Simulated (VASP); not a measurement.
# TiTe2 in VASP: further runs, part 2 of 2

VASP 6.6.1. The steps go on from the part before.

### Step 3. Single point, PBE+D3(BJ)

INCAR reads:

```
SYSTEM = TiTe2
PREC = Accurate ; ENCUT = 400
EDIFF = 1E-6 ; ISMEAR = 0
SIGMA = 0.01 ; LREAL = .FALSE.
LASPH = .TRUE. ; NELM = 120
ALGO = Normal ; ISIF = 2
LWAVE = .FALSE. ; LCHARG = .FALSE.
LDIPOL = .TRUE. ; IDIPOL = 3
DIPOL = 0.5 0.5 0.500 ; GGA = PE
IVDW = 12 ; NBANDS = 19
GGA_COMPAT = .FALSE. ; NELMDL = -8
```

KPOINTS reads:

```
regular mesh
0
G
  12 12 1
  0 0 0
```

POSCAR reads:

```
TiTe2
1.0
    3.3920000000      0.0000000000      0.0000000000
   -1.6960000000      2.9375581697      0.0000000000
    0.0000000000      0.0000000000     32.0000000000
Ti Te
1 2
Direct
    0.0000000000      0.0000000000      0.5000000000
    0.3333333333      0.6666666667      0.5560000000
    0.3333333333      0.6666666667      0.4440000000
```

Potentials or basis: VASP PAW PBE potentials, release 64 (Ti_sv, Te).

Run with:

```
$ cat potpaw_PBE.64/Ti_sv/POTCAR potpaw_PBE.64/Te/POTCAR > POTCAR
$ mpirun -np 1 vasp_std > vasp.out
```

OUTCAR:

```text
SYSTEM = TiTe2
   PREC = Accurate
   ENCUT = 400
   EDIFF = 1E-6
   ISMEAR = 0
   LREAL = .FALSE.
   LASPH = .TRUE.
   NELM = 120
   ISIF = 2
   GGA = PE
   IVDW = 12
   NELMDL = -8
 IVDW          = 12

 ion  position               nearest neighbor table
   1  0.000  0.000  0.500-   2 2.65   3 2.65   2 2.65   3 2.65   2 2.65   3 2.65
   2  0.333  0.667  0.556-   1 2.65   1 2.65   1 2.65   3 3.58
   3  0.333  0.667  0.444-   1 2.65   1 2.65   1 2.65   2 3.58

  LATTYP: Found a hexagonal cell.
 ALAT       =     3.3920000000
 C/A-ratio  =     9.4339622642

  Lattice vectors:

 A1 = (   3.3920000000,   0.0000000000,   0.0000000000)
 A2 = (  -1.6960000000,   2.9375581697,   0.0000000000)
 A3 = (   0.0000000000,   0.0000000000,  32.0000000000)

Analysis of symmetry for initial positions (statically):
=====================================================================
 Subroutine PRICEL returns:
 Original cell was already a primitive cell.

 Routine SETGRP: Setting up the symmetry group for a
 hexagonal supercell.

 Subroutine GETGRP returns: Found 12 space group operations
 (whereof 12 operations were pure point group operations)
 out of a pool of 24 trial point group operations.

The static configuration has the point symmetry D_3h.

Analysis of symmetry for dynamics (positions and initial velocities):
=====================================================================
 Subroutine PRICEL returns:
 Original cell was already a primitive cell.

 Routine SETGRP: Setting up the symmetry group for a
 hexagonal supercell.

 Subroutine GETGRP returns: Found 12 space group operations
 (whereof 12 operations were pure point group operations)
 out of a pool of 24 trial point group operations.

The dynamic configuration has the point symmetry D_3h.

 Subroutine INISYM returns: Found 12 space group operations
 (whereof 12 operations are pure point group operations),
 and found     1 'primitive' translations

----------------------------------------------------------------------------------------

                                     Primitive cell

  volume of cell :     318.8543

  direct lattice vectors                    reciprocal lattice vectors
     3.392000000  0.000000000  0.000000000     0.294811321  0.170209395  0.000000000
    -1.696000000  2.937558170  0.000000000     0.000000000  0.340418791  0.000000000
     0.000000000  0.000000000 32.000000000     0.000000000  0.000000000  0.031250000

  length of vectors
     3.392000000  3.392000000 32.000000000     0.340418791  0.340418791  0.031250000

  position of ions in fractional coordinates (direct lattice)
     0.000000000  0.000000000  0.500000000
     0.333333333  0.666666667  0.556000000
     0.333333333  0.666666667  0.444000000

  ion indices of the primitive-cell ions
   primitive index   ion index
                 1           1
                 2           2
                 3           3

----------------------------------------------------------------------------------------

 KPOINTS: regular mesh

Automatic generation of k-mesh.
 Grid dimensions read from file:
 generate k-points for:   12   12    1

 Generating k-lattice:

  Cartesian coordinates                     Fractional coordinates (reciprocal lattice)
[... 34 lines left out ...]
  0.333333  0.250000  0.000000     12.000000
  0.333333  0.333333  0.000000      2.000000
   k-points           NKPTS =     19   k-points in BZ     NKDIM =     19   number of bands    NBANDS=     19
   number of dos      NEDOS =    301   number of ions     NIONS =      3
   total plane-waves  NPLWV = 120960
   dimension x,y,z NGX =    24 NGY =   24 NGZ =  210
   dimension x,y,z NGXF=    48 NGYF=   48 NGZF=  420
   ions per type =               1   2
   NGX,Y,Z   is equivalent  to a cutoff of  11.76, 11.76, 10.91 a.u.
   NGXF,Y,Z  is equivalent  to a cutoff of  23.53, 23.53, 21.82 a.u.
 SYSTEM =  TiTe2
   PREC   = accura    normal or accurate (medium, high low for compatibility)
   ISTART =      0    job   : 0-new  1-cont  2-samecut
   ICHARG =      2    charge: 1-file 2-atom 10-const
   ISPIN  =      1    spin polarized calculation?
   LNONCOLLINEAR =      F non collinear calculations
   LSORBIT =      F    spin-orbit coupling
   LASPH  =      T    aspherical Exc in radial PAW
   ENCUT  =  400.0 eV  29.40 Ry    5.42 a.u.   5.53  5.53 52.18*2*pi/ulx,y,z
   NELM   =    120;   NELMIN=  2; NELMDL= -8     # of ELM steps
   EDIFF  = 0.1E-05   stopping-criterion for ELM
   LREAL  =      F    real-space projection
   EDIFFG = 0.1E-04   stopping-criterion for IOM
   NSW    =      0    number of steps for IOM
   IBRION =     -1    ionic relax: 0-MD 1-quasi-New 2-CG
   NFREE  =      0    steps in history (QN), initial steepest desc. (CG)
   ISIF   =      2    stress and relaxation
   ISYM   =      2    0-nonsym 1-usesym 2-fastsym
   POTIM  = 0.5000    time-step for ionic-motion
   TEBEG  =    0.0;   TEEND  =   0.0 temperature during run
   PSTRESS=    0.0 pullay stress
   NELECT =      24.0000    total number of electrons
   NUPDOWN=      -1.0000    fix difference up-down
   EMIN   =  10.00;   EMAX   =-10.00  energy-range for DOS
   EFERMI =   0.00;   METHOD = LEGACY
   ISMEAR =     0;   SIGMA  =   0.01  broadening in eV -4-tet -1-fermi 0-gaus
   EFERMI_NEDOS =   21; number of points for ismear=-14 and -15
   IALGO  =     38    algorithm
   IMIX   =      4    mixing-type and parameters
     AMIX     =   0.40;   BMIX     =  1.00
     AMIX_MAG =   1.60;   BMIX_MAG =  1.00
  volume/ion in A,a.u.               =     106.28       717.25
  Fermi-wavevector in a.u.,A,eV,Ry     =   0.691217  1.306211  6.500606  0.477781
  Thomas-Fermi vector in A             =   1.772806
   LORBIT       =      0    0 simple, 1 ext, 2 COOP (PROOUT), +10 PAW based schemes
   GGA     = PE    functional components
   LHFCALC =     F    Hartree Fock is set to
   AEXX    =    0.0000 exact exchange contribution
   IVDW    =    12    specifies the selected vdW correction
   LEPSILON=     F    determine dielectric tensor
   LRPA    =     F    only Hartree local field effects (RPA)
 non-spin polarized calculation
 Gauss-broadening in eV      SIGMA  =   0.01
  energy-cutoff  :      400.00
  volume of cell :      318.85
 maximum number of plane-waves:      5901
 NGX is ok and might be reduce to    24
   NGX = 11   NGY = 11   NGZ =105

 dipolmoment           0.000000      0.000000      0.000000 electrons x Angstroem

 number of electron      23.9999990 magnetization

 dipolmoment           0.000000      0.000000     -0.000000 electrons x Angstroem

 Free energy of the ion-electron system (eV)
  ---------------------------------------------------
  ext. energy  EPLUGINS =         0.00000000
  ---------------------------------------------------
  free energy    TOTEN  =       -15.20390729 eV

  energy without entropy =      -15.20370393  energy(sigma->0) =      -15.20380561

 E-fermi :  -1.8276     XC(G=0):  -2.6604

 val. band max:       -1.8332706896   @ k =   0.5000   0.0000   0.0000
 cond. band min:      -1.8132312003   @ k =   0.2500   0.0000   0.0000
 fundamental gap:      0.0200394893
 Fermi energy:        -1.8276467835

 k-point     1 :       0.0000    0.0000    0.0000
  band No.  band energies     occupation
      1     -58.5284      2.00000
      2     -34.8579      2.00000
      3     -34.8026      2.00000
      4     -34.8026      2.00000
      5     -14.9780      2.00000
      6     -14.0818      2.00000
[... 395 lines left out ...]
      6     -11.7733      2.00000
[... 11 lines left out ...]
     18       2.9675      0.00000
     19       3.3503      0.00000

------------------------ aborting loop because EDIFF is reached ----------------------------------------

 vacuum level on the upper side and lower side of the slab       (xc-potential included)        -0.006        -0.006

 Edisp (eV)   -1.25916

 E8    (eV) :    -0.6139

  FORCE on cell =-STRESS in cart. coord.  units (eV):
  Direction    XX          YY          ZZ          XY          YZ          ZX
  --------------------------------------------------------------------------------------
  -------------------------------------------------------------------------------------
  Total       5.96926     5.96926     4.87458     0.00000     0.00000    -0.00000
  in kB      29.99431    29.99431    24.49378     0.00000     0.00000    -0.00000
  external pressure =       28.16 kB  Pullay stress =        0.00 kB

 VOLUME and BASIS-vectors are now :
 -----------------------------------------------------------------------------
  energy-cutoff  :      400.00
  volume of cell :      318.85
      direct lattice vectors                 reciprocal lattice vectors
     3.392000000  0.000000000  0.000000000     0.294811321  0.170209395  0.000000000
    -1.696000000  2.937558170  0.000000000     0.000000000  0.340418791  0.000000000
     0.000000000  0.000000000 32.000000000     0.000000000  0.000000000  0.031250000

 POSITION                                       TOTAL-FORCE (eV/Angst)
 -----------------------------------------------------------------------------------
      0.00000      0.00000     16.00000        -0.000000      0.000000      0.000000
     -0.00000      1.95837     17.79200         0.000000      0.000000      1.385304
     -0.00000      1.95837     14.20800        -0.000000     -0.000000     -1.385304
 -----------------------------------------------------------------------------------
    total drift:                                0.000000     -0.000000     -0.000000

  FREE ENERGIE OF THE ION-ELECTRON SYSTEM (eV)
  ---------------------------------------------------
  free  energy   TOTEN  =       -16.4630693173 eV

  energy  without entropy=      -16.4628659567  energy(sigma->0) =      -16.46296764

 vacuum level on the upper side and lower side of the slab         2.871         2.871
```

stdout:

```text
POSCAR found type information on POSCAR TiTe
 POSCAR found :  2 types and       3 ions
 scaLAPACK will be used
 LDA part: xc-table for (Slater+PW92), standard interpolation
 POSCAR, INCAR and KPOINTS ok, starting setup
 FFT: planning ... GRIDC
 FFT: planning ... GRID_SOFT
 FFT: planning ... GRID
 WAVECAR not read
 entering main loop
```

Wall time 3.8 min (1 thread of Intel Xeon 8481C, shared host); peak memory 0.38 GiB.

Results:

```yaml
Free_energy: -16.4631 eV
Largest_force: 1.385 eV/Å
Band_gap_on_the_k_mesh: zero (bands 12 and 13 overlap by 0.31 eV)
Dispersion_energy_per_atom: -0.420 eV
```

Forces in eV/Å, atoms in the order of the input:
```
Ti   0.000  0.000  0.000
Te   0.000  0.000  1.385
Te   0.000  0.000 -1.385
```

Caveat: spin-orbit coupling is left out, which moves the levels of the heavy elements.

The gap in the log of VASP goes by the Fermi energy; the results here count the filled bands.